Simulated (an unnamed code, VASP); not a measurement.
**One calculation of Al3BSb2, two programs**

The input INCAR:

```
SYSTEM = Al3BSb2
PREC     = Accurate       ! precision mode
ENCUT    = 600            ! plane-wave cutoff, eV
EDIFF    = 1E-6           ! SCF threshold, eV
ISMEAR   = 0              ! smearing method
SIGMA    = 0.2            ! smearing width, eV
LREAL    = .FALSE.        ! projectors in reciprocal space
LASPH    = .TRUE.         ! aspherical terms in the spheres
NELM     = 60             ! most SCF steps
ALGO     = Normal         ! electronic algorithm
ISIF     = 3              ! what is computed and relaxed
LWAVE    = .FALSE.        ! write WAVECAR
LCHARG   = .FALSE.        ! write CHGCAR
GGA      = PE             ! functional
IBRION   = 2              ! ionic algorithm
NSW      = 36             ! ionic steps
EDIFFG   = -0.08          ! ionic threshold
```

File KPOINTS:

```
regular mesh
0
G
  6 6 6
  0 0 0
```

POSCAR

```
Al3BSb2
1.0
   -1.8600000000      1.8600000000      7.8900000000
    1.8600000000     -1.8600000000      7.8900000000
    1.8600000000      1.8600000000     -7.8900000000
Al B Sb
3 1 2
Direct
    0.9167000000      0.4167000000      0.5000000000
    0.5833000000      0.0833000000      0.5000000000
    0.2500000000      0.7500000000      0.5000000000
    0.0000000000      0.0000000000      0.0000000000
    0.6667000000      0.6667000000      0.0000000000
    0.3333000000      0.3333000000      0.0000000000
```

Input for the unnamed code:

```yaml
crystal:
  lattice:
    - [-1.86, 1.86, 7.89]
    - [1.86, -1.86, 7.89]
    - [1.86, 1.86, -7.89]
  atoms:
    - { symbol: Al, position: [0.9167, 0.4167, 0.5] }
    - { symbol: Al, position: [0.5833, 0.0833, 0.5] }
    - { symbol: Al, position: [0.25, 0.75, 0.5] }
    - { symbol: B, position: [0.0, 0.0, 0.0] }
    - { symbol: Sb, position: [0.6667, 0.6667, 0.0] }
    - { symbol: Sb, position: [0.3333, 0.3333, 0.0] }
basis:
  ecutwfc: 420
kpoints:
  mp_grid: { grid: [6, 6, 6] }
hamiltonian:
  xc: pbe
scf:
  occupations: { method: gaussian, width: 0.2 }
  lower_state_search: "off"
output:
  forces: true
  stress: true
  eigenvalues: true
relax:
  adjacent_minimum: "off"
  f_tol: 0.08
  max_steps: 16
  cell: { stress_tol: 0.8 }
```

Alike in both runs: task relaxation of cell and atoms; functional PBE; k mesh 6 × 6 × 6; occupations gaussian, width 0.2 eV; no spin polarisation.

|  | VASP | unnamed code |
| --- | --- | --- |
| version | VASP 6.6.1 | unnamed code |
| potentials or method | VASP PAW PBE potentials, release 64 (Al, B, Sb), cutoff 600 eV | scalar-relativistic, plane waves, PAW |
| valence electrons in the cell | 22 | 42 |

|  | VASP | unnamed code | unnamed code less VASP |
| --- | --- | --- | --- |
| gap on the k mesh at the Fermi level, each at its own relaxed structure (eV) | none | none | - |
| relaxed volume (Å³/atom) | 23.69 | 23.52 | -0.172 |
| relaxed length of the cell vector where the two differ most in proportion (Å) | 9.114 | 9.024 | -0.0905 |

A gap of «none» marks a metal or a gap that the smearing closes. VASP's potentials hold 22 valence electrons a cell and the unnamed code's 42, so a difference there can come from the potentials and not from the codes.

The k mesh is coarse, so the values compare programs but aren't converged. Spin-orbit coupling is off throughout. Noted on VASP's run: the volume moved by over 15 %.

How long it took:

|  | unnamed code | VASP |
| --- | --- | --- |
| wall time | 22 s | not given |
| run on | 1 thread | 1 core |
| processor | AMD EPYC 9R45 (Zen 5) | Intel Xeon Platinum 8488C (Sapphire Rapids) |
| launch command | `dft run input.yaml --threads 1 --pin off --max-ram 2560MiB --backend cpu --events-out ev --progress --plain --runs-dir out` | `mpirun -np 1 vasp_std > vasp.out` |

Each time is that of a single run on a host shared with other jobs, which can slow it. The unnamed code's time covers its whole relaxation, of 7 steps. The unnamed code was a development build. These times show the scale of the cost.
